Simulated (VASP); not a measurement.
InGa3N4, 8 atoms in the cell. The structure is trigonal, space group P3m1 (No. 156). The conventional cell has a = 3.537 Å, b = 3.537 Å, c = 10.197 Å, α = 90.00°, β = 90.00°, γ = 120.00°. Ga (site symmetry 3m) has 4 N at 1.95 to 2.10 Å within 2.6 Å. Ga (site symmetry 3m) has 4 N at 1.94 to 2.10 Å within 2.6 Å. Within 2.6 Å of Ga (site symmetry 3m) lie 4 N at 1.95 to 2.10 Å. N (site symmetry 3m) has 3 Ga at 2.10 Å and 1 In at 2.19 Å within 2.8 Å. N (site symmetry 3m) has 4 Ga at 1.95 to 2.10 Å within 2.6 Å. N (site symmetry 3m) has 4 Ga at 1.95 to 2.10 Å within 2.6 Å. Within 2.6 Å of N (site symmetry 3m) lie 1 Ga at 1.94 Å and 3 In at 2.15 Å. Within 2.8 Å of In (site symmetry 3m) lie 4 N at 2.15 to 2.19 Å. 

| Item | Value |
| --- | --- |
| Program | VASP 6.6.1 |
| Task | single point |
| Functional | PBEsol |
| Potentials or basis | VASP PAW PBE potentials, release 64 (Ga_d, N, In_d) |
| Cutoff | 520 eV |
| k mesh | 6 × 6 × 2 |
| Occupations | fermi-dirac, width 0.05 eV |
| Spin | no spin polarisation |
| Dipole correction | no |
| Further INCAR settings | ALGO = Normal; EDIFF = 1e-06; NBANDS = 46 |

Potentials or basis: VASP PAW PBE potentials, release 64 (Ga_d, N, In_d).

Launch:

```sh
$ cat potpaw_PBE.64/Ga_d/POTCAR potpaw_PBE.64/N/POTCAR potpaw_PBE.64/In_d/POTCAR > POTCAR
$ mpirun -np 1 vasp_std > vasp.out
```

Hardware: 1 thread of Intel(R) Xeon(R) Processor (Emerald Rapids), with other jobs on the host.

Task: How long does it take, and how much memory?

Result: Wall time 110 s on 1 thread of Intel(R) Xeon(R) Processor (Emerald Rapids) (shared host), peak memory 0.27 GiB. Counts: scf iterations 15, k points 14.
